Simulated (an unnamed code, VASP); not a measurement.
**AlN in VASP and in the unnamed code**

File INCAR:

```
SYSTEM = AlN
PREC = Accurate
ENCUT = 600
EDIFF = 1E-7
ISMEAR = 0
SIGMA = 0.02
LREAL = .FALSE.
LASPH = .TRUE.
NELM = 120
ALGO = Normal
ISIF = 3
LWAVE = .FALSE.
LCHARG = .FALSE.
IBRION = 2
NSW = 100
EDIFFG = -0.002
GGA_COMPAT = .FALSE.
NELMIN = 4
```

Contents of KPOINTS:

```
regular mesh
0
G
  9 9 6
  0 0 0
```

File POSCAR:

```
AlN
1.0
    3.1120000000      0.0000000000      0.0000000000
   -1.5560000000      2.6950710566      0.0000000000
    0.0000000000      0.0000000000      4.9820000000
Al N
2 2
Direct
    0.3333333333      0.6666666667      0.0000000000
    0.6666666667      0.3333333333      0.5000000000
    0.3333333333      0.6666666667      0.5000000000
    0.6666666667      0.3333333333      1.0000000000
```

Input for the unnamed code:

```yaml
crystal:
  lattice:
    - [3.112, 0.0, 0.0]
    - [-1.556, 2.6950710566, 0.0]
    - [0.0, 0.0, 4.982]
  atoms:
    - { symbol: Al, position: [0.3333333333, 0.6666666667, 0.0] }
    - { symbol: Al, position: [0.6666666667, 0.3333333333, 0.5] }
    - { symbol: "N", position: [0.3333333333, 0.6666666667, 0.5] }
    - { symbol: "N", position: [0.6666666667, 0.3333333333, 1.0] }
basis:
  ecutwfc: 420
kpoints:
  mp_grid: { grid: [9, 9, 6] }
hamiltonian:
  xc: lda
  pseudopotentials: { kind: paw, paw: { folder: soft_1 } }
scf:
  occupations: { method: gaussian, width: 0.02 }
output:
  forces: true
  stress: true
  eigenvalues: true
relax:
  adjacent_minimum: "off"
  f_tol: 0.002
  max_steps: 80
  cell: { stress_tol: 0.02 }
```

Alike in both runs: task relaxation of cell and atoms; functional LDA; k mesh 9 × 9 × 6; occupations gaussian, width 0.02 eV; no spin polarisation.

```csv
,VASP,unnamed code
version,VASP 6.6.1,unnamed code
potentials or method,"VASP PAW LDA potentials, release 64 (Al, N), cutoff 600 eV","scalar-relativistic, plane waves, PAW"
valence electrons in the cell,16,16
```

|  | VASP | unnamed code | unnamed code less VASP |
| --- | --- | --- | --- |
| gap on the k mesh at the Fermi level, each at its own relaxed structure (eV) | 3.61 | 3.62 | +0.006 |
| relaxed volume (Å³/atom) | 9.55 | 9.53 | -0.024 |
| relaxed cell length with the largest relative difference (Å) | 3.279 | 3.276 | -0.0035 |

LDA's correlation is that of Perdew and Zunger in VASP and of Perdew and Wang (1992) in the unnamed code.

Cost of the runs:

- unnamed code: 2.4 s of wall time on 4 threads of an AMD EPYC 9R45 (Zen 5), started by `dft run input.yaml --threads 4 --pin off --max-ram 10240MiB --backend cpu --events-out ev --progress --plain --runs-dir out`.

Each time is that of a single run on a shared host, so it is rough. The unnamed code's time covers its whole relaxation, of 12 steps. The unnamed code was a development build.
